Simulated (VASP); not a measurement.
Write the native input for VASP 6.6.1 that does the following.

```yaml
Task: single point
Functional: PBE
Potentials_or_basis: VASP PAW PBE potentials, release 64 (Hf_pv, Al, N)
Cutoff: 520 eV
k_mesh: 6 × 6 × 4
Occupations: gaussian, width 0.1 eV
Spin: no spin polarisation
Dipole_correction: no
Further_INCAR_settings: ALGO = Normal; EDIFF = 1e-06; NBANDS = 20
```

The structure of HfAl3N lies in POSCAR:

```
HfAl3N
1.0
    4.5815595000      0.0000000000      0.0000000000
   -2.2907797500      3.9677469200      0.0000000000
    0.0000000000      0.0000000000      4.2013537200
Hf Al N
1 3 1
Direct
    0.0000000000      0.0000000000      0.5000000000
    0.5000000000      0.0000000000      0.0000000000
    0.0000000000      0.5000000000      0.0000000000
    0.5000000000      0.5000000000      0.0000000000
    0.0000000000      0.0000000000      0.0000000000
```

The cell was generated, and may not be a known phase.

These files were run (other wordings do the same):

INCAR

```
PREC = Accurate
ENCUT = 520
EDIFF = 1E-6
ISMEAR = 0
SIGMA = 0.1
LREAL = F
LASPH = T
NELM = 80
ALGO = Normal
ISIF = 2
LWAVE = F
LCHARG = F
GGA = PE
NBANDS = 20
```

KPOINTS

```
Automatic mesh
0
Gamma
  6 6 4
```

Potentials or basis: VASP PAW PBE potentials, release 64 (Hf_pv, Al, N).

The run is started by

```bash
$ cat potpaw_PBE.64/Hf_pv/POTCAR potpaw_PBE.64/Al/POTCAR potpaw_PBE.64/N/POTCAR > POTCAR
$ mpirun -np 1 vasp_std > vasp.out
```

Results of the run:

The pressure is 22.8 GPa and the band gap on the k mesh is zero (bands 12 and 13 overlap by 1.44 eV).

Caveat: the k points lie up to 0.37 Å⁻¹ apart, too coarse for converged energies and pressures of a metal; spin-orbit coupling is left out, which moves the levels of the heavy elements.

It took 25 s on 1 thread of AMD EPYC 7R32 (Zen 2) (shared host), peak memory 0.18 GiB.
